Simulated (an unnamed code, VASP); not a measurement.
# Two plane-wave programs on SiO2

```xyz
15
Lattice="6.9111 0.0000 0.0000 0.0000 6.9111 0.0000 0.0000 0.0000 6.4208" Properties=species:S:1:pos:R:3 pbc="T T T"
Si    1.8619    0.0000    0.7662
Si    0.0000    5.0492    5.6546
Si    0.0000    1.8619    5.6546
Si    5.0492    0.0000    0.7662
Si    0.0000    0.0000    3.2104
O     1.3251    0.0000    2.2886
O     0.0000    5.5860    4.1323
O     0.0000    1.3251    4.1323
O     5.5860    0.0000    2.2886
O     1.3215    1.3215    0.0000
O     1.3215    5.5896    0.0000
O     5.5896    1.3215    0.0000
O     5.5896    5.5896    0.0000
O     3.4556    0.0000    0.7738
O     0.0000    3.4556    5.6470
```

Alike in both runs: functional r2SCAN; k mesh 4 × 4 × 4; occupations gaussian, width 0.02 eV; no spin polarisation.

The unnamed code relaxed the structure, and its values are those at the end. VASP's run is a single point on that final structure, the one shown.

|  | VASP | unnamed code |
| --- | --- | --- |
| version | VASP 6.6.1 | unnamed code |
| potentials or method | VASP PAW PBE potentials, release 64 (Si, O) | scalar-relativistic, plane waves, PAW |
| plane-wave cutoff (eV) | 520 | 500 |
| valence electrons in the cell | 80 | 80 |

The unnamed code gave:

* gap on the k mesh at the Fermi level (eV): 6.42
* least direct gap on the mesh (eV): 6.47
* pressure (GPa): 0.0
* rms of the force components (eV/Å): 0.001

**Question.** Estimate VASP's values.

**Answer.** gap on the k mesh at the Fermi level (eV): 6.41; least direct gap on the mesh (eV): 6.46; pressure (GPa): 0.1; rms of the force components (eV/Å): 0.029.

VASP's potentials were made for PBE, not for r2SCAN.

Run times:

- unnamed code: 41 s of wall time on 4 threads of a virtual AMD Turin (Zen 5), started by `dft run input.yaml --threads 4 --pin off --max-ram 10240MiB --backend cpu --events-out ev --progress --plain --runs-dir out`.

Each run was timed once on a host shared with other jobs, which can slow it. The unnamed code's time covers its whole relaxation, of 4 steps. The unnamed code was a development build.
